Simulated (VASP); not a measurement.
# MgS (R-3m) in VASP: further runs

Runs on MgS. Level: PBEsol. Tasks: relaxation of the atoms, single point.

Everything below comes from runs of VASP 6.6.1. Logs are shortened: lines on timing, memory, paths and dates and some standing lists are left out, and cuts for length are marked.

**1. The cell of the first run**

The structure is trigonal, space group R-3m (No. 166). Conventional cell: a = 3.701 Å, b = 3.701 Å, c = 8.926 Å, α = 90.00°, β = 90.00°, γ = 120.00°. Mg (site symmetry -3m) has 6 S at 2.60 Å within 3.4 Å. Within 3.4 Å of S (site symmetry -3m) lie 6 Mg at 2.60 Å.

**2. Relaxation of the atoms, PBEsol (strained cell)**

Contents of INCAR:

```
ALGO = Normal ; EDIFF = 1E-7
EDIFFG = -0.002 ; ENCUT = 520
GGA = PS ; GGA_COMPAT = F
IBRION = 2 ; ISIF = 2
ISMEAR = 0 ; LASPH = T
LCHARG = F ; LREAL = F
LWAVE = F ; NELM = 120
NELMIN = 4 ; NSW = 60
PREC = Accurate ; SIGMA = 0.02
```

Contents of KPOINTS:

```
k-points
0
Gamma
  6 6 6
```

Contents of POSCAR:

```
MgS
1.0
   -0.0269348802      2.5901872601      2.5901872601
    2.5901872601     -0.0269348802      2.5901872601
    2.5901872601      2.5901872601     -0.0269348802
Mg S
1 1
Direct
    0.0000000000      0.0000000000      0.0000000000
    0.5000000000      0.5000000000      0.5000000000
```

Potentials or basis: VASP PAW PBE potentials, release 64 (Mg, S).

Run with:

```sh
> cat potpaw_PBE.64/Mg/POTCAR potpaw_PBE.64/S/POTCAR > POTCAR
> mpirun -np 1 vasp_std > vasp.out
```

OUTCAR:

```text
EDIFF = 1E-7
   EDIFFG = -0.002
   ENCUT = 520
   GGA = PS
   IBRION = 2
   ISIF = 2
   ISMEAR = 0
   LASPH = T
   LREAL = F
   NELM = 120
   NELMIN = 4
   NSW = 60
   PREC = Accurate

 ion  position               nearest neighbor table
   1  0.000  0.000  0.000-   2 2.60   2 2.60   2 2.60   2 2.60   2 2.60   2 2.60
   2  0.500  0.500  0.500-   1 2.60   1 2.60   1 2.60   1 2.60   1 2.60   1 2.60

  LATTYP: Found a trigonal (rhomboedric) cell.
 ALAT       =     3.6631769781
 COS(alpha) =     0.4895747140

  Lattice vectors:

 A1 = (  -0.0269348802,   2.5901872601,   2.5901872601)
 A2 = (   2.5901872601,  -0.0269348802,   2.5901872601)
 A3 = (   2.5901872601,   2.5901872601,  -0.0269348802)

Analysis of symmetry for initial positions (statically):
=====================================================================
 Subroutine PRICEL returns:
 Original cell was already a primitive cell.

 Routine SETGRP: Setting up the symmetry group for a
 trigonal (rhombohedral) supercell.

 Subroutine GETGRP returns: Found 12 space group operations
 (whereof 12 operations were pure point group operations)
 out of a pool of 12 trial point group operations.

The static configuration has the point symmetry D_3d.

Analysis of symmetry for dynamics (positions and initial velocities):
=====================================================================
 Subroutine PRICEL returns:
 Original cell was already a primitive cell.

 Routine SETGRP: Setting up the symmetry group for a
 trigonal (rhombohedral) supercell.

 Subroutine GETGRP returns: Found 12 space group operations
 (whereof 12 operations were pure point group operations)
 out of a pool of 12 trial point group operations.

The dynamic configuration has the point symmetry D_3d.

 Subroutine INISYM returns: Found 12 space group operations
 (whereof 12 operations are pure point group operations),
 and found     1 'primitive' translations

----------------------------------------------------------------------------------------

                                     Primitive cell

  volume of cell :      35.2976

  direct lattice vectors                    reciprocal lattice vectors
    -0.026934880  2.590187260  2.590187260    -0.190051011  0.192048084  0.192048084
     2.590187260 -0.026934880  2.590187260     0.192048084 -0.190051011  0.192048084
     2.590187260  2.590187260 -0.026934880     0.192048084  0.192048084 -0.190051011

  length of vectors
     3.663176978  3.663176978  3.663176978     0.331488038  0.331488038  0.331488038

  position of ions in fractional coordinates (direct lattice)
     0.000000000  0.000000000  0.000000000
     0.500000000  0.500000000  0.500000000

  ion indices of the primitive-cell ions
   primitive index   ion index
                 1           1
                 2           2

----------------------------------------------------------------------------------------

 KPOINTS: k-points

Automatic generation of k-mesh.
 Grid dimensions read from file:
 generate k-points for:    6    6    6

 Generating k-lattice:

  Cartesian coordinates                     Fractional coordinates (reciprocal lattice)
    -0.031675168  0.032008014  0.032008014     0.166666667  0.000000000  0.000000000
     0.032008014 -0.031675168  0.032008014     0.000000000  0.166666667  0.000000000
     0.032008014  0.032008014 -0.031675168     0.000000000  0.000000000  0.166666667

  Length of vectors
     0.055248006  0.055248006  0.055248006

  Shift w.r.t. Gamma in fractional coordinates (k-lattice)
     0.000000000  0.000000000  0.000000000

 Subroutine IBZKPT returns following result:
 ===========================================

 Found     32 irreducible k-points:

 Following reciprocal coordinates:
            Coordinates               Weight
  0.000000  0.000000  0.000000      1.000000
  0.166667  0.000000  0.000000      6.000000
  0.333333  0.000000  0.000000      6.000000
  0.500000  0.000000  0.000000      3.000000
  0.166667  0.166667  0.000000      6.000000
  0.333333  0.166667  0.000000     12.000000
[... 16 lines left out ...]
  0.500000  0.500000  0.166667      6.000000
 -0.333333  0.500000  0.166667     12.000000
 [... further k-points ...]
   k-points           NKPTS =     32   k-points in BZ     NKDIM =     32   number of bands    NBANDS=      8
   number of dos      NEDOS =    301   number of ions     NIONS =      2
   total plane-waves  NPLWV =  21952
   dimension x,y,z NGX =    28 NGY =   28 NGZ =   28
   dimension x,y,z NGXF=    56 NGYF=   56 NGZF=   56
   ions per type =               1   1
   NGX,Y,Z   is equivalent  to a cutoff of  12.71, 12.71, 12.71 a.u.
   NGXF,Y,Z  is equivalent  to a cutoff of  25.41, 25.41, 25.41 a.u.
 SYSTEM =  unknown system
   PREC   = accura    normal or accurate (medium, high low for compatibility)
   ISTART =      0    job   : 0-new  1-cont  2-samecut
   ICHARG =      2    charge: 1-file 2-atom 10-const
   ISPIN  =      1    spin polarized calculation?
   LNONCOLLINEAR =      F non collinear calculations
   LSORBIT =      F    spin-orbit coupling
   LASPH  =      T    aspherical Exc in radial PAW
   ENCUT  =  520.0 eV  38.22 Ry    6.18 a.u.   6.81  6.81  6.81*2*pi/ulx,y,z
   NELM   =    120;   NELMIN=  4; NELMDL= -5     # of ELM steps
   EDIFF  = 0.1E-06   stopping-criterion for ELM
   LREAL  =      F    real-space projection
   EDIFFG = -.2E-02   stopping-criterion for IOM
   NSW    =     60    number of steps for IOM
   IBRION =      2    ionic relax: 0-MD 1-quasi-New 2-CG
   NFREE  =      1    steps in history (QN), initial steepest desc. (CG)
   ISIF   =      2    stress and relaxation
   ISYM   =      2    0-nonsym 1-usesym 2-fastsym
   POTIM  = 0.5000    time-step for ionic-motion
   TEBEG  =    0.0;   TEEND  =   0.0 temperature during run
   PSTRESS=    0.0 pullay stress
   NELECT =       8.0000    total number of electrons
   NUPDOWN=      -1.0000    fix difference up-down
   EMIN   =  10.00;   EMAX   =-10.00  energy-range for DOS
   EFERMI =   0.00;   METHOD = LEGACY
   ISMEAR =     0;   SIGMA  =   0.02  broadening in eV -4-tet -1-fermi 0-gaus
   EFERMI_NEDOS =   21; number of points for ismear=-14 and -15
   IALGO  =     38    algorithm
   IMIX   =      4    mixing-type and parameters
     AMIX     =   0.40;   BMIX     =  1.00
     AMIX_MAG =   1.60;   BMIX_MAG =  1.00
  volume/ion in A,a.u.               =      17.65       119.10
  Fermi-wavevector in a.u.,A,eV,Ry     =   0.998136  1.886204 13.555154  0.996276
  Thomas-Fermi vector in A             =   2.130339
   LORBIT       =      0    0 simple, 1 ext, 2 COOP (PROOUT), +10 PAW based schemes
   GGA     = PS    functional components
   LHFCALC =     F    Hartree Fock is set to
   AEXX    =    0.0000 exact exchange contribution
   IVDW    =     0    specifies the selected vdW correction
   LEPSILON=     F    determine dielectric tensor
   LRPA    =     F    only Hartree local field effects (RPA)
 conjugate gradient relaxation of ions
 non-spin polarized calculation
 Gauss-broadening in eV      SIGMA  =   0.02
  energy-cutoff  :      520.00
  volume of cell :       35.30
 maximum number of plane-waves:       962
   NGX = 13   NGY = 13   NGZ = 13

 number of electron       8.0000000 magnetization

 Free energy of the ion-electron system (eV)
  ---------------------------------------------------
  ext. energy  EPLUGINS =         0.00000000
  ---------------------------------------------------
  free energy    TOTEN  =        -9.06795822 eV

  energy without entropy =       -9.06795822  energy(sigma->0) =       -9.06795822

 E-fermi :   3.8318     XC(G=0):  -9.8268

 val. band max:        3.7511446472   @ k =   0.0000   0.0000   0.0000
 cond. band min:       6.3513996015   @ k =   0.5000   0.5000   0.0000
 fundamental gap:      2.6002549544
 Fermi energy:         3.8318100214

 k-point     1 :       0.0000    0.0000    0.0000
  band No.  band energies     occupation
      1      -9.0122      2.00000
      2       3.6124      2.00000
      3       3.6124      2.00000
      4       3.7511      2.00000
      5       7.2275      0.00000
      6      11.4247      0.00000
      7      11.4247      0.00000
      8      11.6960      0.00000

 k-point     2 :       0.1667    0.0000    0.0000
  band No.  band energies     occupation
      1      -8.7488      2.00000
      2       1.9733      2.00000
      3       3.4503      2.00000
      4       3.5612      2.00000
      5       8.3476      0.00000
      6      11.1621      0.00000
      7      11.7202      0.00000
      8      11.9004      0.00000

 k-point     3 :       0.3333    0.0000    0.0000
  band No.  band energies     occupation
      1      -8.1123      2.00000
      2      -0.2493      2.00000
      3       3.1702      2.00000
      4       3.2586      2.00000
      5       8.3224      0.00000
      6      10.8870      0.00000
      7      11.0161      0.00000
      8      12.8778      0.00000

 k-point     4 :       0.5000    0.0000    0.0000
  band No.  band energies     occupation
      1      -7.7051      2.00000
      2      -1.2422      2.00000
      3       3.0471      2.00000
      4       3.1255      2.00000
      5       8.0877      0.00000
      6      10.4539      0.00000
      7      10.5928      0.00000
      8      13.7067      0.00000

 k-point     5 :       0.1667    0.1667    0.0000
  band No.  band energies     occupation
      1      -8.6600      2.00000
      2       2.0960      2.00000
      3       3.0654      2.00000
      4       3.1752      2.00000
      5       8.8714      0.00000
      6      10.0440      0.00000
      7      11.4729      0.00000
      8      12.5821      0.00000
[... 177 lines left out ...]
 k-point    22 :      -0.1667    0.3333    0.1667
  band No.  band energies     occupation
      1      -7.6756      2.00000
      2      -0.0746      2.00000
      3       1.4194      2.00000
      4       2.4303      2.00000
      5       8.8990      0.00000
      6      10.1855      0.00000
      7      10.9422      0.00000
      8      13.4148      0.00000

 k-point    23 :       0.5000    0.5000    0.1667
  band No.  band energies     occupation
      1      -7.4140      2.00000
      2      -0.3018      2.00000
      3       1.3503      2.00000
      4       2.1172      2.00000
      5       7.2019      0.00000
      6       9.2235      0.00000
      7      13.4426      0.00000
      8      13.7743      0.00000

 k-point    24 :      -0.3333    0.5000    0.1667
  band No.  band energies     occupation
      1      -7.2805      2.00000
      2      -0.1451      2.00000
      3       1.0352      2.00000
      4       1.4213      2.00000
      5       7.9999      0.00000
      6       9.7602      0.00000
      7      12.7100      0.00000
      8      13.3606      0.00000

 [... further k-points ...]

------------------------ aborting loop because EDIFF is reached ----------------------------------------

  FORCE on cell =-STRESS in cart. coord.  units (eV):
  Direction    XX          YY          ZZ          XY          YZ          ZX
  --------------------------------------------------------------------------------------
  -------------------------------------------------------------------------------------
  Total       -0.2804524     -0.2804524     -0.2804524      0.1200641      0.1200641      0.1200641
  in kB      -12.7298876    -12.7298876    -12.7298876      5.4497741      5.4497741      5.4497741
  external PRESSURE =     -12.7298876 kB  Pullay stress =       0.0000000 kB

 VOLUME and BASIS-vectors are now :
 -----------------------------------------------------------------------------
  energy-cutoff  :      520.00
  volume of cell :       35.30
      direct lattice vectors                 reciprocal lattice vectors
    -0.026934880  2.590187260  2.590187260    -0.190051011  0.192048084  0.192048084
     2.590187260 -0.026934880  2.590187260     0.192048084 -0.190051011  0.192048084
     2.590187260  2.590187260 -0.026934880     0.192048084  0.192048084 -0.190051011

 POSITION                                       TOTAL-FORCE (eV/Angst)
 -----------------------------------------------------------------------------------
      0.00000      0.00000      0.00000        -0.000000      0.000000     -0.000000
      2.57672      2.57672      2.57672         0.000000     -0.000000      0.000000
 -----------------------------------------------------------------------------------
    total drift:                                0.000000      0.000000      0.000000

  FREE ENERGIE OF THE ION-ELECTRON SYSTEM (eV)
  ---------------------------------------------------
  free  energy   TOTEN  =        -9.0679582172 eV

  energy  without entropy=       -9.0679582172  energy(sigma->0) =       -9.06795822

 reached required accuracy - stopping structural energy minimisation
```

It took 17 s on 1 thread of Intel Xeon 8481C, shared host; peak memory 0.15 GiB.

What came out:

```
Free energy             : -9.0680 eV
Pressure after relaxing : -1.3 GPa
Band gap on the k mesh  : 2.60 eV (least direct gap 3.48 eV)
```

Stress tensor (GPa, compression positive):
```
-1.27  0.54  0.54
 0.54 -1.27  0.54
 0.54  0.54 -1.27
```

Final structure:
```cif
data_structure
_symmetry_space_group_name_H-M 'P 1'
_symmetry_Int_Tables_number 1
_cell_length_a 3.6632
_cell_length_b 3.6632
_cell_length_c 3.6632
_cell_angle_alpha 60.687
_cell_angle_beta 60.687
_cell_angle_gamma 60.687
_cell_volume 35.30
loop_
_atom_site_label
_atom_site_type_symbol
_atom_site_fract_x
_atom_site_fract_y
_atom_site_fract_z
_atom_site_occupancy
Mg1 Mg 0.00000 0.00000 0.00000 1
S1 S 0.50000 0.50000 0.50000 1
```

Caveat: the cell differs from its parent crystal (strained cell); the PAW data sets were made with another functional, which shifts forces and pressure a little. A k mesh can miss the band edges.

**3. Single point, PBEsol**

Contents of INCAR:

```
SYSTEM = MgS
ALGO = Normal
EDIFF = 1E-6
ENCUT = 600
GGA = PS
GGA_COMPAT = .FALSE.
ISIF = 2
ISMEAR = 0
LASPH = .TRUE.
LCHARG = .FALSE.
LREAL = .FALSE.
LWAVE = .FALSE.
NBANDS = 11
NELM = 120
PREC = Accurate
SIGMA = 0.01
```

Contents of KPOINTS:

```
k-points
0
G
  6 6 6
  0 0 0
```

POSCAR is that of step 2.

Potentials or basis: VASP PAW PBE potentials, release 64 (Mg, S).

Run with:

```sh
> cat potpaw_PBE.64/Mg/POTCAR potpaw_PBE.64/S/POTCAR > POTCAR
> mpirun -np 1 vasp_std > vasp.out
```

Wall time 14 s (1 thread of Intel Xeon 8481C, shared host); peak memory 0.17 GiB.

It converged, with:

| Property | Result |
| --- | --- |
| Free energy | -9.0684 eV |
| Pressure | -1.3 GPa |
| Band gap on the k mesh | 2.60 eV (least direct gap 3.48 eV) |

Stress tensor (GPa, compression positive):
```
-1.27  0.54  0.54
 0.54 -1.27  0.54
 0.54  0.54 -1.27
```

Levels at points of the mesh, in eV from the valence-band top:
```
           k point  band 1  band 2  band 3  band 4  band 5  band 6  band 7  band 8
(0.00, 0.00, 0.00)  -12.76   -0.14   -0.14    0.00    3.48    7.67    7.67    7.94
(0.50, 0.00, 0.00)  -11.46   -4.99   -0.70   -0.63    4.34    6.70    6.84    9.96
(0.50, 0.50, 0.00)  -11.07   -4.34   -1.86   -1.73    2.60    4.16   11.74   12.71
(0.50, 0.50, 0.50)  -11.40   -4.93   -0.76   -0.76    4.20    6.61    6.61    9.91
```

Caveat: the PAW data sets were made with another functional, which shifts forces and pressure a little. A k mesh can miss the band edges.

[end of part 1 of 2]
